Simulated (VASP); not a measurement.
Wanted: the native input for a VASP 6.6.1 run.

| Quantity | Value |
| --- | --- |
| Task | single point |
| Functional | PBE |
| Potentials or basis | VASP PAW PBE potentials, release 64 (W_sv) |
| Cutoff | 500 eV |
| k mesh | 18 × 18 × 18 |
| Occupations | gaussian, width 0.1 eV |
| Spin | no spin polarisation |
| Dipole correction | no |
| Further INCAR settings | ALGO = Normal; EDIFF = 1e-06; NBANDS = 13 |

The structure of W lies in POSCAR:

```
W
1.0
   -1.5917401458      1.5917401458      1.5917401458
    1.5917401458     -1.5917401458      1.5917401458
    1.5917401458      1.5917401458     -1.5917401458
W
1
Direct
    0.0000000000      0.0000000000      0.0000000000
```

One way to write it, as run:

INCAR

```
PREC = Accurate ; ENCUT = 500
EDIFF = 1E-6 ; ISMEAR = 0
SIGMA = 0.1 ; LREAL = F
LASPH = T ; NELM = 120
ALGO = Normal ; ISIF = 2
LWAVE = F ; LCHARG = F
GGA = PE ; NBANDS = 13
GGA_COMPAT = F
```

KPOINTS

```
Automatic mesh
0
Gamma
  18 18 18
```

Potentials or basis: VASP PAW PBE potentials, release 64 (W_sv).

Run with:

```sh
$ cat potpaw_PBE.64/W_sv/POTCAR > POTCAR
$ mpirun -np 1 vasp_std > vasp.out
```

Results of the run:

The pressure is 0.5 GPa and the band gap on the k mesh is zero (bands 7 and 8 overlap by 6.24 eV).

Caveat: spin-orbit coupling is left out, which moves the levels of the heavy elements.

It took 21 s on 1 thread of Intel Xeon 8481C (shared host), peak memory 0.15 GiB.
